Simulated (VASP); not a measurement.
Here is a VASP 6.6.1 calculation.

INCAR

```
PREC = Accurate
ENCUT = 520
EDIFF = 1E-6
ISMEAR = 1
SIGMA = 0.1
LREAL = False
LASPH = True
NELM = 100
ALGO = Normal
ISIF = 2
LWAVE = False
LCHARG = False
NBANDS = 13
```

File KPOINTS:

```
regular mesh
0
Gamma
  24 24 24
```

The input POSCAR:

```
Mo
1.0
   -1.5556846758      1.5556846758      1.5556846758
    1.5556846758     -1.5556846758      1.5556846758
    1.5556846758      1.5556846758     -1.5556846758
Mo
1
Direct
    0.0000000000      0.0000000000      0.0000000000
```

Potentials or basis: VASP PAW LDA potentials, release 64 (Mo_sv).

The run is started by

```console
$ cat potpaw_LDA.64/Mo_sv/POTCAR > POTCAR
$ mpirun -np 1 vasp_std > vasp.out
```

Question: What does it give for the band gap on the k mesh?

Answer: Zero (bands 7 and 8 overlap by 5.68 eV).

Question: Estimate the pressure.

Answer: 1.2 GPa.

Run time: the LDA single point behind this needed 41 s (wall time) on one MPI rank of Intel Xeon 6975P-C (Granite Rapids). The host was shared with other jobs.
